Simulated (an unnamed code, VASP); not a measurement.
**One calculation of Mg3CdS4, two programs**

```
CELL_PARAMETERS angstrom
3.76180 -0.00007 0.00000
-0.00007 3.76178 0.00010
0.00025 -0.00012 10.59470
ATOMIC_POSITIONS crystal
Mg 0.00004 0.00004 0.74591
Mg 0.99998 0.00000 0.25408
Mg 0.49997 0.50002 0.50001
Cd 0.49999 0.49999 0.00000
S 0.00000 0.99999 0.00000
S 0.50000 0.49999 0.25667
S 0.00000 0.99999 0.50000
S 0.50002 0.49998 0.74333
```

Change from the starting cell: cell x1, atoms moved at random (sigma 0.15 Å) and cell strained at random (1.5 %), then relaxed without symmetry.

Alike in both runs: functional PBE; k mesh 4 × 4 × 2; occupations gaussian, width 0.1 eV; no spin polarisation.

The unnamed code relaxed the structure, and its values are those at the end. VASP's run is a single point on that final structure, the one shown.

|  | VASP | unnamed code |
| --- | --- | --- |
| version | VASP 6.6.1 | unnamed code |
| potentials or method | VASP PAW PBE potentials, release 64 (Mg, Cd, S), cutoff 520 eV | scalar-relativistic, plane waves, PAW |
| valence electrons in the cell | 42 | 74 |

|  | VASP | unnamed code | unnamed code less VASP |
| --- | --- | --- | --- |
| gap on the k mesh at the Fermi level (eV) | 1.06 | 1.07 | +0.007 |
| least direct gap on the mesh (eV) | 1.82 | 1.84 | +0.017 |
| pressure (GPa) | -0.1 | 0.0 | +0.07 |
| rms of the force components (eV/Å) | 0.008 | 0.000 | -0.0079 |

VASP's potentials hold 42 valence electrons a cell and the unnamed code's 74, so a difference there can come from the potentials and not from the codes.

Run times:

- unnamed code: 15 s of wall time on 4 threads of an Arm Neoverse V2, started by `dft run input.yaml --threads 4 --pin off --max-ram 8192MiB --backend cpu --events-out ev --progress --plain --runs-dir out`.

Each time is that of a single run on a shared host, so it is rough. The unnamed code's time covers its whole relaxation, of 6 steps. The unnamed code was a development build.
